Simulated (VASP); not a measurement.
# Si11N16 (a cell with a defect) in VASP: further runs

Runs on Si11N16 (a cell with a defect). Level: PBE. Tasks: single point.

All numbers are computed with VASP 6.6.1; they aren't measurements. Logs are shortened: lines on timing, memory, paths and dates and some standing lists are left out, and cuts for length are marked.

## Step 1: The cell of the first run

The cell holds a defect, 27 atoms: a = 7.664 Å, b = 7.664 Å, c = 5.853 Å, α = 90.00°, β = 90.00°, γ = 120.00°.

## Step 2: Single point, PBE

Input file INCAR:

```
SYSTEM = Si11N16
PREC = Accurate ; ENCUT = 520
EDIFF = 1E-6 ; ISMEAR = -1
SIGMA = 0.01 ; LREAL = .FALSE.
LASPH = .TRUE. ; NELM = 120
ALGO = Normal ; ISIF = 2
LWAVE = .FALSE. ; LCHARG = .FALSE.
GGA = PE ; NBANDS = 81
GGA_COMPAT = .FALSE.
```

Input file KPOINTS:

```
Automatic mesh
0
G
  1 1 1
  0 0 0
```

Input file POSCAR:

```
Si11N16
1.0
    7.6639217100      0.0000000000      0.0000000000
   -3.8319608600      6.6371509000      0.0000000000
    0.0000000000      0.0000000000      5.8525451500
Si N
11 16
Direct
    0.2230989792      0.8232652526      0.3775834836
    0.4082865725      0.2234614611      0.1256219664
    0.8208291789      0.5970231500      0.1255609099
    0.1759649557      0.4008924871      0.3740891883
    0.5897683329      0.7667020646      0.3765449297
    0.7698528219      0.1723414286      0.1255693190
    0.2231182148      0.8231869971      0.8735410319
    0.8191249074      0.5946484067      0.6255743295
    0.1759792875      0.4010273895      0.8772195202
    0.5897787334      0.7666613372      0.8745919816
    0.7680838976      0.1716396809      0.6255763068
    0.3281403250      0.6622677813      0.3740025951
    0.6691014517      0.3327588840      0.1255330818
    0.9606957419      0.6744452570      0.3739819512
    0.2931660340      0.9632479910      0.1255530038
    0.6636407316      0.7003299114      0.1256108476
    0.3419557351      0.3140015761      0.3599415514
    0.0271013406      0.3328999706      0.1256437664
    0.7011770216      0.0300112678      0.3739788476
    0.3281715995      0.6623266230      0.8771849846
    0.6793848872      0.3365739962      0.6254143631
    0.9606908625      0.6743603831      0.8771374284
    0.3073576584      0.9419210044      0.6255736975
    0.6685489541      0.7070184480      0.6255528707
    0.3421614982      0.3144278032      0.8915940097
    0.0362765841      0.3154115489      0.6256785282
    0.7011771136      0.0299850364      0.8771674652
```

Potentials or basis: VASP PAW PBE potentials, release 64 (Si, N).

Run with:

```console
$ cat potpaw_PBE.64/Si/POTCAR potpaw_PBE.64/N/POTCAR > POTCAR
$ mpirun -np 1 vasp_gam > vasp.out
```

OUTCAR:

```text
SYSTEM = Si11N16
   PREC = Accurate
   ENCUT = 520
   EDIFF = 1E-6
   ISMEAR = -1
   LREAL = .FALSE.
   LASPH = .TRUE.
   NELM = 120
   ISIF = 2
   GGA = PE

 ion  position               nearest neighbor table
   1  0.223  0.823  0.378-  23 1.66  15 1.74  14 1.75  12 1.78   7 2.90   7 2.95   2 3.04   5 3.05
                             8 3.06   3 3.06   4 3.07
   2  0.408  0.223  0.126-  25 1.72  17 1.72  15 1.73  13 1.74   6 2.99   3 3.02   1 3.04   7 3.04
                             4 3.09   9 3.09
   3  0.821  0.597  0.126-  22 1.73  14 1.73  16 1.74  13 1.76   8 2.93   8 2.93   2 3.02  10 3.05
                             5 3.05   1 3.06   7 3.06   6 3.08
   4  0.176  0.401  0.374-  17 1.71  12 1.74  26 1.74  18 1.76   9 2.91   9 2.94   5 3.00   6 3.07
                             1 3.07  11 3.09   2 3.09
   5  0.590  0.767  0.377-  24 1.72  16 1.74  12 1.75  19 1.75  10 2.91  10 2.94   4 3.00   8 3.04
                             3 3.05   1 3.05  11 3.06   6 3.07
   6  0.770  0.172  0.126-  18 1.72  19 1.73  27 1.73  13 1.75  11 2.93  11 2.93   2 2.99   9 3.07
                             4 3.07   5 3.07  10 3.07   3 3.08
   7  0.223  0.823  0.874-  23 1.66  15 1.74  22 1.75  20 1.78   1 2.90   1 2.95   2 3.04  10 3.05
                             8 3.06   3 3.06   9 3.07
   8  0.819  0.595  0.626-  21 1.71  22 1.75  14 1.75  24 1.75   3 2.93   3 2.93  10 3.04   5 3.04
                             1 3.06   7 3.06  11 3.07
   9  0.176  0.401  0.877-  25 1.71  20 1.74  26 1.74  18 1.76   4 2.91   4 2.94  10 3.00   6 3.07
                             7 3.07  11 3.09   2 3.09
  10  0.590  0.767  0.875-  24 1.72  16 1.74  20 1.75  27 1.75   5 2.91   5 2.94   9 3.00   8 3.04
                             3 3.05   7 3.05  11 3.06   6 3.07
  11  0.768  0.172  0.626-  21 1.71  19 1.75  27 1.75  26 1.78   6 2.93   6 2.93   5 3.06  10 3.06
                             8 3.07   4 3.09   9 3.09
  12  0.328  0.662  0.374-   4 1.74   5 1.75   1 1.78
  13  0.669  0.333  0.126-   2 1.74   6 1.75   3 1.76
  14  0.961  0.674  0.374-   3 1.73   1 1.75   8 1.75
  15  0.293  0.963  0.126-   2 1.73   1 1.74   7 1.74
  16  0.664  0.700  0.126-   5 1.74  10 1.74   3 1.74
  17  0.342  0.314  0.360-   4 1.71   2 1.72
  18  0.027  0.333  0.126-   6 1.72   9 1.76   4 1.76
  19  0.701  0.030  0.374-   6 1.73  11 1.75   5 1.75
  20  0.328  0.662  0.877-   9 1.74  10 1.75   7 1.78
  21  0.679  0.337  0.625-  11 1.71   8 1.71
  22  0.961  0.674  0.877-   3 1.73   7 1.75   8 1.75
  23  0.307  0.942  0.626-   1 1.66   7 1.66
  24  0.669  0.707  0.626-  10 1.72   5 1.72   8 1.75
  25  0.342  0.314  0.892-   9 1.71   2 1.72
  26  0.036  0.315  0.626-   9 1.74   4 1.74  11 1.78
  27  0.701  0.030  0.877-   6 1.73  11 1.75  10 1.75

  LATTYP: Found a hexagonal cell.
 ALAT       =     7.6639217100
 C/A-ratio  =     0.7636488695

  Lattice vectors:

 A1 = (   7.6639217100,   0.0000000000,   0.0000000000)
 A2 = (  -3.8319608600,   6.6371509000,   0.0000000000)
 A3 = (   0.0000000000,   0.0000000000,   5.8525451500)

Analysis of symmetry for initial positions (statically):
=====================================================================
 Subroutine PRICEL returns:
 Original cell was already a primitive cell.

 Routine SETGRP: Setting up the symmetry group for a
 hexagonal supercell.

 Subroutine GETGRP returns: Found  1 space group operations
 (whereof  1 operations were pure point group operations)
 out of a pool of 24 trial point group operations.

The static configuration has the point symmetry C_1 .

Analysis of symmetry for dynamics (positions and initial velocities):
=====================================================================
 Subroutine PRICEL returns:
 Original cell was already a primitive cell.

 Routine SETGRP: Setting up the symmetry group for a
 hexagonal supercell.

 Subroutine GETGRP returns: Found  1 space group operations
 (whereof  1 operations were pure point group operations)
 out of a pool of 24 trial point group operations.

The dynamic configuration has the point symmetry C_1 .

 Subroutine INISYM returns: Found  1 space group operations
 (whereof  1 operations are pure point group operations),
 and found     1 'primitive' translations

----------------------------------------------------------------------------------------

                                     Primitive cell

  volume of cell :     297.6991

  direct lattice vectors                    reciprocal lattice vectors
     7.663921710  0.000000000  0.000000000     0.130481500  0.075333529  0.000000000
    -3.831960860  6.637150900  0.000000000     0.000000000  0.150667058  0.000000000
     0.000000000  0.000000000  5.852545150     0.000000000  0.000000000  0.170865833

  length of vectors
     7.663921710  7.663921718  5.852545150     0.150667058  0.150667058  0.170865833

  position of ions in fractional coordinates (direct lattice)
     0.223098979  0.823265253  0.377583484
     0.408286573  0.223461461  0.125621966
     0.820829179  0.597023150  0.125560910
     0.175964956  0.400892487  0.374089188
     0.589768333  0.766702065  0.376544930
     0.769852822  0.172341429  0.125569319
[... 19 lines left out ...]
     0.036276584  0.315411549  0.625678528
     0.701177114  0.029985036  0.877167465

  ion indices of the primitive-cell ions
   primitive index   ion index
                 1           1
                 2           2
                 3           3
                 4           4
                 5           5
                 6           6
[... 19 lines left out ...]
                26          26
                27          27

----------------------------------------------------------------------------------------

 KPOINTS: Automatic mesh

Automatic generation of k-mesh.
 Grid dimensions read from file:
 generate k-points for:    1    1    1

 Generating k-lattice:

  Cartesian coordinates                     Fractional coordinates (reciprocal lattice)
     0.130481500  0.075333529  0.000000000     1.000000000 -0.000000000  0.000000000
     0.000000000  0.150667058  0.000000000     0.000000000  1.000000000  0.000000000
     0.000000000  0.000000000  0.170865833     0.000000000  0.000000000  1.000000000

  Length of vectors
     0.150667058  0.150667058  0.170865833

  Shift w.r.t. Gamma in fractional coordinates (k-lattice)
     0.000000000  0.000000000  0.000000000

 Subroutine IBZKPT returns following result:
 ===========================================

 Found      1 irreducible k-points:

 Following reciprocal coordinates:
            Coordinates               Weight
  0.000000  0.000000  0.000000      1.000000
   k-points           NKPTS =      1   k-points in BZ     NKDIM =      1   number of bands    NBANDS=     81
   number of dos      NEDOS =    301   number of ions     NIONS =     27
   total plane-waves  NPLWV = 172800
   dimension x,y,z NGX =    60 NGY =   60 NGZ =   48
   dimension x,y,z NGXF=   120 NGYF=  120 NGZF=   96
   ions per type =              11  16
   NGX,Y,Z   is equivalent  to a cutoff of  13.02, 13.02, 13.63 a.u.
   NGXF,Y,Z  is equivalent  to a cutoff of  26.03, 26.03, 27.27 a.u.
 SYSTEM =  Si11N16
   PREC   = accura    normal or accurate (medium, high low for compatibility)
   ISTART =      0    job   : 0-new  1-cont  2-samecut
   ICHARG =      2    charge: 1-file 2-atom 10-const
   ISPIN  =      1    spin polarized calculation?
   LNONCOLLINEAR =      F non collinear calculations
   LSORBIT =      F    spin-orbit coupling
   LASPH  =      T    aspherical Exc in radial PAW
   ENCUT  =  520.0 eV  38.22 Ry    6.18 a.u.  14.25 14.25 10.88*2*pi/ulx,y,z
   NELM   =    120;   NELMIN=  2; NELMDL= -5     # of ELM steps
   EDIFF  = 0.1E-05   stopping-criterion for ELM
   LREAL  =      F    real-space projection
   EDIFFG = 0.1E-04   stopping-criterion for IOM
   NSW    =      0    number of steps for IOM
   IBRION =     -1    ionic relax: 0-MD 1-quasi-New 2-CG
   NFREE  =      0    steps in history (QN), initial steepest desc. (CG)
   ISIF   =      2    stress and relaxation
   ISYM   =      2    0-nonsym 1-usesym 2-fastsym
   POTIM  = 0.5000    time-step for ionic-motion
   TEBEG  =    0.0;   TEEND  =   0.0 temperature during run
   PSTRESS=    0.0 pullay stress
   NELECT =     124.0000    total number of electrons
   NUPDOWN=      -1.0000    fix difference up-down
   EMIN   =  10.00;   EMAX   =-10.00  energy-range for DOS
   EFERMI =   0.00;   METHOD = LEGACY
   ISMEAR =    -1;   SIGMA  =   0.01  broadening in eV -4-tet -1-fermi 0-gaus
   EFERMI_NEDOS =   21; number of points for ismear=-14 and -15
   IALGO  =     38    algorithm
   IMIX   =      4    mixing-type and parameters
     AMIX     =   0.40;   BMIX     =  1.00
     AMIX_MAG =   1.60;   BMIX_MAG =  1.00
  volume/ion in A,a.u.               =      11.03        74.41
  Fermi-wavevector in a.u.,A,eV,Ry     =   1.222615  2.310406 20.337802  1.494786
  Thomas-Fermi vector in A             =   2.357755
   LORBIT       =      0    0 simple, 1 ext, 2 COOP (PROOUT), +10 PAW based schemes
   GGA     = PE    functional components
   LHFCALC =     F    Hartree Fock is set to
   AEXX    =    0.0000 exact exchange contribution
   IVDW    =     0    specifies the selected vdW correction
   LEPSILON=     F    determine dielectric tensor
   LRPA    =     F    only Hartree local field effects (RPA)
 non-spin polarized calculation
  energy-cutoff  :      520.00
  volume of cell :      297.70
 maximum number of plane-waves:      3992
 NGX is ok and might be reduce to    60
   NGX = 29   NGY = 29   NGZ = 21

 number of electron     123.9999994 magnetization

 Free energy of the ion-electron system (eV)
  ---------------------------------------------------
  ext. energy  EPLUGINS =         0.00000000
  ---------------------------------------------------
  free energy    TOTEN  =      -208.35250289 eV

  energy without entropy =     -208.34730733  energy(sigma->0) =     -208.34990511

 E-fermi :   5.5431     XC(G=0): -10.4507

 val. band max:        5.5033182653   @ k =   0.0000   0.0000   0.0000
 cond. band min:       5.5792140914   @ k =   0.0000   0.0000   0.0000
 fundamental gap:      0.0758958261
 Fermi energy:         5.5431102932

 k-point     1 :       0.0000    0.0000    0.0000
  band No.  band energies     occupation
      1     -12.2364      2.00000
      2     -10.9549      2.00000
      3     -10.7116      2.00000
      4     -10.3434      2.00000
      5     -10.0819      2.00000
      6      -9.9479      2.00000
[... 66 lines left out ...]
     73      11.4470      0.00000
     74      12.1577      0.00000
 [bands above 74 left out]

------------------------ aborting loop because EDIFF is reached ----------------------------------------

  FORCE on cell =-STRESS in cart. coord.  units (eV):
  Direction    XX          YY          ZZ          XY          YZ          ZX
  --------------------------------------------------------------------------------------
  -------------------------------------------------------------------------------------
  Total        0.8529257     -4.6125177     16.2665266      0.0921521      0.0008368     -0.0004274
  in kB        4.5903338    -24.8239622     87.5443026      0.4959506      0.0045034     -0.0023003
  external PRESSURE =      22.4368914 kB  Pullay stress =       0.0000000 kB

 VOLUME and BASIS-vectors are now :
 -----------------------------------------------------------------------------
  energy-cutoff  :      520.00
  volume of cell :      297.70
      direct lattice vectors                 reciprocal lattice vectors
     7.663921710  0.000000000  0.000000000     0.130481500  0.075333529  0.000000000
    -3.831960860  6.637150900  0.000000000     0.000000000  0.150667058  0.000000000
     0.000000000  0.000000000  5.852545150     0.000000000  0.000000000  0.170865833

 POSITION                                       TOTAL-FORCE (eV/Angst)
 -----------------------------------------------------------------------------------
     -1.44491      5.46414      2.20982         0.000433     -0.011680     -0.017132
      2.27278      1.48315      0.73521         0.001202     -0.001275      0.002572
      4.00300      3.96253      0.73485        -0.009258      0.004456      0.002864
     -0.18762      2.66078      2.18937        -0.007464      0.006220     -0.000152
      1.58197      5.08872      2.20375         0.009799      0.005655     -0.006550
      5.23969      1.14386      0.73490        -0.001412     -0.007626      0.000688
[... 19 lines left out ...]
     -0.93062      2.09343      3.66181         0.002803      0.003168     -0.003219
      5.25887      0.19902      5.13366         0.001114      0.004877     -0.002291
 -----------------------------------------------------------------------------------
    total drift:                                0.000006      0.000626      0.000605

  FREE ENERGIE OF THE ION-ELECTRON SYSTEM (eV)
  ---------------------------------------------------
  free  energy   TOTEN  =      -208.3525028941 eV

  energy  without entropy=     -208.3473073289  energy(sigma->0) =     -208.34990511
```

It took 2 min on 1 thread of Intel Xeon 8481C, shared host; peak memory 0.39 GiB.

What came out:

```yaml
Free_energy: -208.3525 eV
Pressure: 2.2 GPa
Largest_force: 0.023 eV/Å
```

Forces in eV/Å, atoms in the order of the input:
```
Si   0.000 -0.012 -0.017
Si   0.001 -0.001  0.003
Si  -0.009  0.004  0.003
Si  -0.007  0.006  0.000
Si   0.010  0.006 -0.007
Si  -0.001 -0.008  0.001
Si  -0.009  0.000  0.018
Si  -0.013  0.018 -0.006
Si  -0.006 -0.001  0.003
Si   0.009  0.007  0.011
Si   0.007 -0.013  0.001
N   -0.008 -0.001  0.006
N    0.000 -0.004  0.003
N    0.005  0.003  0.000
N    0.001  0.000 -0.002
N    0.000 -0.002 -0.006
N   -0.003 -0.003 -0.017
N    0.005  0.002  0.000
N    0.002  0.002  0.002
N   -0.005 -0.003 -0.005
N    0.007  0.002  0.005
N    0.007  0.005  0.001
N    0.002 -0.004 -0.002
N    0.004 -0.005  0.003
N   -0.004 -0.008  0.006
N    0.003  0.003 -0.003
N    0.001  0.005 -0.002
```

Caveat: the k points lie up to 1.07 Å⁻¹ apart, too coarse for converged energies, forces and pressures.

## Step 3: Single point, PBE

Input file INCAR:

```
ALGO = Normal
EDIFF = 1E-6
ENCUT = 520
GGA = PE
GGA_COMPAT = F
ISIF = 2
ISMEAR = -1
LASPH = T
LCHARG = F
LREAL = F
LWAVE = F
NBANDS = 81
NELM = 120
PREC = Accurate
SIGMA = 0.01
```

Input file KPOINTS:

```
k-points
0
Gamma
  1 1 1
```

Input file POSCAR:

```
Si11N16
1.0
    7.6639217100      0.0000000000      0.0000000000
   -3.8319608600      6.6371509000      0.0000000000
    0.0000000000      0.0000000000      5.8525451500
Si N
11 16
Direct
    0.2047260535      0.8075355044      0.3699785212
    0.4701011978      0.1992728537      0.3884151154
    0.8050245339      0.5797710581      0.1236438133
    0.1739560318      0.3969355285      0.3756932999
    0.5784410133      0.7586203894      0.3751012498
    0.7721579394      0.1687611171      0.1235281372
    0.2254484757      0.8464205628      0.8708775190
    0.8062263931      0.5812201739      0.6261685995
    0.1817987353      0.4126778254      0.8758744903
    0.5810866721      0.7579038168      0.8746879979
    0.7743528478      0.1686493221      0.6298755337
    0.3193557519      0.6594713705      0.3731591887
    0.6590437046      0.3169370460      0.1545085047
    0.9445512650      0.6609516743      0.3743246645
    0.2819453764      0.9575375181      0.1360500397
    0.6653564251      0.7047766535      0.1270930819
    0.3585785636      0.3403876202      0.3809188896
    0.0342206800      0.3178958911      0.1227459134
    0.6904524002      0.0254431461      0.3763707829
    0.3253118991      0.6773038715      0.8726442717
    0.6643187180      0.3193724283      0.6052799097
    0.9523566614      0.6608921608      0.8739965039
    0.2915665383      0.9635959912      0.6026851412
    0.6674433271      0.7068410935      0.6222937041
    0.4095557849      0.3996704369      0.8771001109
    0.0350948028      0.3164909208      0.6289995046
    0.6998455933      0.0269365580      0.8765027639
```

Potentials or basis: VASP PAW PBE potentials, release 64 (Si, N).

Run with:

```console
$ cat potpaw_PBE.64/Si/POTCAR potpaw_PBE.64/N/POTCAR > POTCAR
$ mpirun -np 1 vasp_gam > vasp.out
```

Run time: 63 s. Hardware: 1 thread of Intel Xeon 8481C, shared host; peak memory 0.39 GiB.

It converged, with:

```yaml
Free_energy: -206.7273 eV
Pressure: -1.8 GPa
Largest_force: 0.072 eV/Å
```

Forces in eV/Å, atoms in the order of the input:
```
Si   0.001 -0.007 -0.012
Si  -0.004 -0.011  0.030
Si  -0.006  0.002  0.010
Si   0.017 -0.001  0.006
Si   0.024  0.013  0.002
Si  -0.010 -0.001  0.015
Si   0.002 -0.010 -0.018
Si  -0.007  0.010  0.002
Si  -0.013  0.001 -0.017
Si   0.006  0.026 -0.013
Si   0.003  0.002  0.000
N   -0.012 -0.002  0.014
N    0.028 -0.003 -0.002
N    0.002  0.013 -0.003
N    0.006 -0.017  0.009
N   -0.003 -0.001  0.010
N   -0.058  0.027 -0.034
N    0.001 -0.017  0.016
N    0.002  0.001 -0.010
N   -0.001  0.001 -0.003
N    0.018  0.002 -0.002
N   -0.002 -0.001 -0.008
N   -0.003 -0.004  0.009
N   -0.015 -0.016  0.002
N    0.012 -0.012 -0.007
N    0.005  0.010  0.006
N    0.008 -0.005 -0.004
```

Stress tensor (GPa, compression positive):
```
-1.46 -2.26  0.45
-2.26 -6.71  0.92
 0.45  0.92  2.92
```

Levels at points of the mesh, in eV from the Fermi level:
```
           k point  band 59  band 60  band 61  band 62  band 63  band 64  band 65  band 66
(0.00, 0.00, 0.00)    -0.44    -0.34    -0.30    -0.12     0.12     0.43     3.19     4.29
```

Caveat: the k points lie up to 1.07 Å⁻¹ apart, too coarse for converged energies, forces and pressures.

(Continued in part 2 of 2.)
